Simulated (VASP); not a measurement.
# Al3N in VASP: notebook

Runs on Al3N. Level: PBE. Tasks: single point.

Program: VASP 6.6.1. These are calculated values, not measurements. Logs are shortened: lines on timing, memory, paths and dates and some standing lists are left out, and cuts for length are marked.

## Step 1: The cell of the first run

The cell holds a slab with vacuum, 4 atoms: a = 2.857 Å, b = 2.857 Å, c = 21.175 Å, α = 90.00°, β = 90.00°, γ = 90.00°.

## Step 2: Single point, PBE, collinear spin, ferromagnetic start

File INCAR:

```
PREC     = Accurate       # precision mode
ENCUT    = 520            # plane-wave cutoff, eV
EDIFF    = 1E-6           # SCF threshold, eV
ISMEAR   = 0              # smearing method
SIGMA    = 0.1            # smearing width, eV
LREAL    = F              # projectors in reciprocal space
LASPH    = T              # aspherical terms in the spheres
NELM     = 150            # most SCF steps
ALGO     = Normal         # electronic algorithm
ISIF     = 2              # what is computed and relaxed
LWAVE    = F              # write WAVECAR
LCHARG   = F              # write CHGCAR
ISPIN    = 2              # spin polarisation
MAGMOM   = 0 0 0 3        # initial moments
LORBIT   = 11             # projections on sites
LDIPOL   = T            
IDIPOL   = 3            
DIPOL    = 0.5 0.5 0.355
GGA      = PE             # functional
NBANDS   = 19             # bands
```

File KPOINTS:

```
regular mesh
0
Gamma
  9 9 1
```

File POSCAR:

```
Al3N
1.0
    2.8567582918      0.0000000000      0.0000000000
    0.0000000000      2.8567582918      0.0000000000
    0.0000000000      0.0000000000     21.1746954317
Al N
3 1
Direct
    0.5000000000      0.5000000000      0.1889047242
    0.0000000000      0.0000000000      0.2873641967
    0.5000000000      0.5000000000      0.3860596464
    0.5000000000      0.8333333333      0.5593797309
```

Potentials or basis: VASP PAW PBE potentials, release 64 (Al, N).

On the command line:

```
$ cat potpaw_PBE.64/Al/POTCAR potpaw_PBE.64/N/POTCAR > POTCAR
$ mpirun -np 1 vasp_std > vasp.out
```

OUTCAR:

```text
PREC = Accurate
   ENCUT = 520
   EDIFF = 1E-6
   ISMEAR = 0
   LREAL = F
   LASPH = T
   NELM = 150
   ISIF = 2
   ISPIN = 2
   LORBIT = 11
   GGA = PE

 ion  position               nearest neighbor table
   1  0.500  0.500  0.189-   2 2.90   2 2.90   2 2.90   2 2.90
   2  0.000  0.000  0.287-   1 2.90   1 2.90   1 2.90   1 2.90   3 2.91   3 2.91   3 2.91   3 2.91

   3  0.500  0.500  0.386-   2 2.91   2 2.91   2 2.91   2 2.91
   4  0.500  0.833  0.559-

  LATTYP: Found a simple tetragonal cell.
 ALAT       =     2.8567582918
 C/A-ratio  =     7.4121410595

  Lattice vectors:

 A1 = (   2.8567582918,   0.0000000000,   0.0000000000)
 A2 = (   0.0000000000,   2.8567582918,   0.0000000000)
 A3 = (   0.0000000000,   0.0000000000,  21.1746954317)

Analysis of symmetry for initial positions (statically):
=====================================================================
 Subroutine PRICEL returns:
 Original cell was already a primitive cell.

 Routine SETGRP: Setting up the symmetry group for a
 simple tetragonal supercell.

 Subroutine GETGRP returns: Found  2 space group operations
 (whereof  2 operations were pure point group operations)
 out of a pool of 16 trial point group operations.

The static configuration has the point symmetry C_1h.

Analysis of symmetry for dynamics (positions and initial velocities):
=====================================================================
 Subroutine PRICEL returns:
 Original cell was already a primitive cell.

 Routine SETGRP: Setting up the symmetry group for a
 simple tetragonal supercell.

 Subroutine GETGRP returns: Found  2 space group operations
 (whereof  2 operations were pure point group operations)
 out of a pool of 16 trial point group operations.

The dynamic configuration has the point symmetry C_1h.

Analysis of structural, dynamic, and magnetic symmetry:
=====================================================================
 Subroutine PRICEL returns:
 Original cell was already a primitive cell.

 Routine SETGRP: Setting up the symmetry group for a
 simple tetragonal supercell.

 Subroutine GETGRP returns: Found  2 space group operations
 (whereof  2 operations were pure point group operations)
 out of a pool of 16 trial point group operations.

The overall configuration has the point symmetry C_1h.

 Subroutine INISYM returns: Found  2 space group operations
 (whereof  2 operations are pure point group operations),
 and found     1 'primitive' translations

----------------------------------------------------------------------------------------

                                     Primitive cell

  volume of cell :     172.8081

  direct lattice vectors                    reciprocal lattice vectors
     2.856758292  0.000000000  0.000000000     0.350047116  0.000000000  0.000000000
     0.000000000  2.856758292  0.000000000     0.000000000  0.350047116  0.000000000
     0.000000000  0.000000000 21.174695432     0.000000000  0.000000000  0.047226181

  length of vectors
     2.856758292  2.856758292 21.174695432     0.350047116  0.350047116  0.047226181

  position of ions in fractional coordinates (direct lattice)
     0.500000000  0.500000000  0.188904724
     0.000000000  0.000000000  0.287364197
     0.500000000  0.500000000  0.386059646
     0.500000000  0.833333333  0.559379731

  ion indices of the primitive-cell ions
   primitive index   ion index
                 1           1
                 2           2
                 3           3
                 4           4

----------------------------------------------------------------------------------------

 KPOINTS: regular mesh

Automatic generation of k-mesh.
 Grid dimensions read from file:
 generate k-points for:    9    9    1

 Generating k-lattice:

  Cartesian coordinates                     Fractional coordinates (reciprocal lattice)
     0.038894124  0.000000000  0.000000000     0.111111111  0.000000000  0.000000000
     0.000000000  0.038894124  0.000000000     0.000000000  0.111111111  0.000000000
     0.000000000  0.000000000  0.047226181     0.000000000  0.000000000  1.000000000

  Length of vectors
     0.038894124  0.038894124  0.047226181

  Shift w.r.t. Gamma in fractional coordinates (k-lattice)
     0.000000000  0.000000000  0.000000000

 Subroutine IBZKPT returns following result:
 ===========================================

 Found     25 irreducible k-points:

 Following reciprocal coordinates:
            Coordinates               Weight
  0.000000  0.000000  0.000000      1.000000
  0.111111  0.000000  0.000000      2.000000
  0.000000  0.111111  0.000000      2.000000
  0.222222  0.000000  0.000000      2.000000
  0.000000  0.222222  0.000000      2.000000
  0.333333  0.000000  0.000000      2.000000
[... 16 lines left out ...]
  0.444444  0.333333  0.000000      4.000000
 -0.333333  0.444444  0.000000      4.000000
   k-points           NKPTS =     25   k-points in BZ     NKDIM =     25   number of bands    NBANDS=     19
   number of dos      NEDOS =    301   number of ions     NIONS =      4
   total plane-waves  NPLWV =  92160
   dimension x,y,z NGX =    24 NGY =   24 NGZ =  160
   dimension x,y,z NGXF=    48 NGYF=   48 NGZF=  320
   ions per type =               3   1
   NGX,Y,Z   is equivalent  to a cutoff of  13.97, 13.97, 12.56 a.u.
   NGXF,Y,Z  is equivalent  to a cutoff of  27.93, 27.93, 25.12 a.u.
 SYSTEM =  unknown system
   PREC   = accura    normal or accurate (medium, high low for compatibility)
   ISTART =      0    job   : 0-new  1-cont  2-samecut
   ICHARG =      2    charge: 1-file 2-atom 10-const
   ISPIN  =      2    spin polarized calculation?
   LNONCOLLINEAR =      F non collinear calculations
   LSORBIT =      F    spin-orbit coupling
   LASPH  =      T    aspherical Exc in radial PAW
   ENCUT  =  520.0 eV  38.22 Ry    6.18 a.u.   5.31  5.31 39.37*2*pi/ulx,y,z
   NELM   =    150;   NELMIN=  2; NELMDL= -5     # of ELM steps
   EDIFF  = 0.1E-05   stopping-criterion for ELM
   LREAL  =      F    real-space projection
   EDIFFG = 0.1E-04   stopping-criterion for IOM
   NSW    =      0    number of steps for IOM
   IBRION =     -1    ionic relax: 0-MD 1-quasi-New 2-CG
   NFREE  =      0    steps in history (QN), initial steepest desc. (CG)
   ISIF   =      2    stress and relaxation
   ISYM   =      2    0-nonsym 1-usesym 2-fastsym
   POTIM  = 0.5000    time-step for ionic-motion
   TEBEG  =    0.0;   TEEND  =   0.0 temperature during run
   PSTRESS=    0.0 pullay stress
   NELECT =      14.0000    total number of electrons
   NUPDOWN=      -1.0000    fix difference up-down
   EMIN   =  10.00;   EMAX   =-10.00  energy-range for DOS
   EFERMI =   0.00;   METHOD = LEGACY
   ISMEAR =     0;   SIGMA  =   0.10  broadening in eV -4-tet -1-fermi 0-gaus
   EFERMI_NEDOS =   21; number of points for ismear=-14 and -15
   IALGO  =     38    algorithm
   IMIX   =      4    mixing-type and parameters
     AMIX     =   0.40;   BMIX     =  1.00
     AMIX_MAG =   1.60;   BMIX_MAG =  1.00
  volume/ion in A,a.u.               =      43.20       291.54
  Fermi-wavevector in a.u.,A,eV,Ry     =   0.708374  1.338633  6.827324  0.501794
  Thomas-Fermi vector in A             =   1.794673
   LORBIT       =     11    0 simple, 1 ext, 2 COOP (PROOUT), +10 PAW based schemes
   GGA     = PE    functional components
   LHFCALC =     F    Hartree Fock is set to
   AEXX    =    0.0000 exact exchange contribution
   IVDW    =     0    specifies the selected vdW correction
   LEPSILON=     F    determine dielectric tensor
   LRPA    =     F    only Hartree local field effects (RPA)
 spin polarized calculation
 Gauss-broadening in eV      SIGMA  =   0.10
  energy-cutoff  :      520.00
  volume of cell :      172.81
 maximum number of plane-waves:      4683
 NGX is ok and might be reduce to    24

 dipolmoment           0.000000      0.000000     -0.010232 electrons x Angstroem

 number of electron      13.9999999 magnetization       2.9152763

 dipolmoment           0.000000      0.000000      0.075042 electrons x Angstroem

 Free energy of the ion-electron system (eV)
  ---------------------------------------------------
  ext. energy  EPLUGINS =         0.00000000
  ---------------------------------------------------
  free energy    TOTEN  =       -13.29019200 eV

  energy without entropy =      -13.28237275  energy(sigma->0) =      -13.28628238

 E-fermi :  -0.7142     XC(G=0):  -4.7546

 val. band max:       -0.7278244905   @ k =   0.4444   0.0000   0.0000
 cond. band min:      -0.6422806186   @ k =  -0.1111   0.4444   0.0000
 fundamental gap:      0.0855438720
 Fermi energy:        -0.7142244799

 spin component 1

 k-point     1 :       0.0000    0.0000    0.0000
  band No.  band energies     occupation
      1     -15.2629      1.00000
      2     -11.1350      1.00000
      3      -8.9565      1.00000
      4      -5.7493      1.00000
      5      -3.7646      1.00000
      6      -2.5212      1.00000
[... 505 lines left out ...]
      6      -3.3052      1.00000
[... 11 lines left out ...]
     18       6.9070      0.00000
     19       8.0719      0.00000

 [... further k-points ...]

 spin component 2

 k-point     1 :       0.0000    0.0000    0.0000
  band No.  band energies     occupation
      1     -11.1402      1.00000
      2     -10.9932      1.00000
      3      -8.9549      1.00000
      4      -5.7392      1.00000
      5      -2.7423      1.00000
      6      -0.0644      0.00000
[... 505 lines left out ...]
      6      -0.5015      0.00131
[... 11 lines left out ...]
     18       6.9323      0.00000
     19       8.0728      0.00000

 [... further k-points ...]

------------------------ aborting loop because EDIFF is reached ----------------------------------------

 vacuum level on the upper side and lower side of the slab       (xc-potential included)         0.832        -0.801

  FORCE on cell =-STRESS in cart. coord.  units (eV):
  Direction    XX          YY          ZZ          XY          YZ          ZX
  --------------------------------------------------------------------------------------
  -------------------------------------------------------------------------------------
  Total       -1.4610296     -1.4884269      0.1443415      0.0000000     -0.0156354      0.0000000
  in kB      -13.5458245    -13.7998356      1.3382513      0.0000000     -0.1449627      0.0000000
  external PRESSURE =      -8.6691363 kB  Pullay stress =       0.0000000 kB

 VOLUME and BASIS-vectors are now :
 -----------------------------------------------------------------------------
  energy-cutoff  :      520.00
  volume of cell :      172.81
      direct lattice vectors                 reciprocal lattice vectors
     2.856758292  0.000000000  0.000000000     0.350047116  0.000000000  0.000000000
     0.000000000  2.856758292  0.000000000     0.000000000  0.350047116  0.000000000
     0.000000000  0.000000000 21.174695432     0.000000000  0.000000000  0.047226181

 POSITION                                       TOTAL-FORCE (eV/Angst)
 -----------------------------------------------------------------------------------
      1.42838      1.42838      4.00000         0.000000      0.000443     -0.129293
      0.00000      0.00000      6.08485         0.000000     -0.000906      0.009234
      1.42838      1.42838      8.17470         0.000000      0.004814      0.218314
      1.42838      2.38063     11.84470         0.000000     -0.004352     -0.098256
 -----------------------------------------------------------------------------------
    total drift:                                0.000000      0.000213     -0.000147

  FREE ENERGIE OF THE ION-ELECTRON SYSTEM (eV)
  ---------------------------------------------------
  free  energy   TOTEN  =       -13.2901920043 eV

  energy  without entropy=      -13.2823727502  energy(sigma->0) =      -13.28628238

 vacuum level on the upper side and lower side of the slab         5.280         3.619

 total charge

# of ion       s       p       d       tot
------------------------------------------
    1        0.473   0.287   0.000   0.761
    2        0.426   0.330   0.000   0.757
    3        0.474   0.282   0.000   0.756
    4        1.360   1.932   0.000   3.292
--------------------------------------------------
tot          2.734   2.832   0.000   5.566

 magnetization (x)

# of ion       s       p       d       tot
------------------------------------------
    1        0.001  -0.000   0.000   0.001
    2        0.001   0.000   0.000   0.001
    3        0.002  -0.002   0.000  -0.000
    4        0.047   1.879   0.000   1.926
--------------------------------------------------
tot          0.051   1.877   0.000   1.928
```

Run time: 2.7 min. Hardware: 1 thread of Intel Xeon 6975P-C (Granite Rapids), shared host; peak memory 0.41 GiB.

Results:

- Free energy: -13.2902 eV
- Largest force: 0.218 eV/Å
- Net moment: 2.92 μB per cell
- Site moments: Al +0.00, -0.00 (each value once); N +1.93 μB
- Valence electrons inside the program's atomic spheres: Al 0.76; N 3.29

Forces on the atoms (eV/Å):
```
Al   0.000  0.000 -0.129
Al   0.000 -0.001  0.009
Al   0.000  0.005  0.218
N    0.000 -0.004 -0.098
```

Levels at points of the mesh, in eV from the Fermi level:
Spin up:
```csv
k point,band 4,band 5,band 6,band 7,band 8,band 9,band 10,band 11,band 12,band 13
"(0.00, 0.00, 0.00)",-5.04,-3.05,-1.81,-1.19,-1.18,2.05,4.11,5.20,5.93,5.99
```
Spin down:
| k point | band 2 | band 3 | band 4 | band 5 | band 6 | band 7 | band 8 | band 9 |
| --- | --- | --- | --- | --- | --- | --- | --- | --- |
| (0.00, 0.00, 0.00) | -10.28 | -8.24 | -5.02 | -2.03 | 0.65 | 2.24 | 3.34 | 3.36 |

[end of part 1 of 2]
